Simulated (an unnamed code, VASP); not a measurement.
C: VASP beside the unnamed code

```xyz
4
Lattice="2.4650 0.0000 0.0000 -1.2325 2.1347 0.0000 0.0000 0.0000 6.7424" Properties=species:S:1:pos:R:3 pbc="T T T"
C     0.0000    0.0000    1.6856
C     0.0000    0.0000    5.0568
C     0.0000    1.4232    1.6856
C     1.2325    0.7116    5.0568
```

Alike in both runs: functional PBE; dispersion D3(BJ); k mesh 21 × 21 × 6; occupations gaussian, width 0.1 eV; no spin polarisation.

The unnamed code relaxed the structure, and its values are those at the end. VASP's run is a single point on that final structure, the one shown.

|  | VASP | unnamed code |
| --- | --- | --- |
| version | VASP 6.6.1 | unnamed code |
| potentials or method | VASP PAW PBE potentials, release 64 (C) | scalar-relativistic, plane waves, PAW |
| plane-wave cutoff (eV) | 520 | 420 |
| valence electrons in the cell | 16 | 16 |

The unnamed code gave:

| Quantity | Value |
| --- | --- |
| gap on the k mesh at the Fermi level (eV) | none |
| pressure (GPa) | 0.0 |

Which values does VASP return?

gap on the k mesh at the Fermi level (eV): none; pressure (GPa): 0.4.

A gap of «none» marks a metal or a gap that the smearing closes.

Run times:

|  | VASP | unnamed code |
| --- | --- | --- |
| wall time | not given | 23 s |
| run on | 1 core | 1 thread |
| processor | Intel Xeon Platinum 8559C (Emerald Rapids) | Intel Xeon at 2.3 GHz |
| launch command | `mpirun -np 1 vasp_std > vasp.out` | `dft run input.yaml --threads 1 --pin off --max-ram 3072MiB --backend cpu --events-out ev --progress --plain --runs-dir out` |

Each run was timed once on a host shared with other jobs, which can slow it. The unnamed code's time covers its whole relaxation, of 4 steps. The unnamed code was a development build.
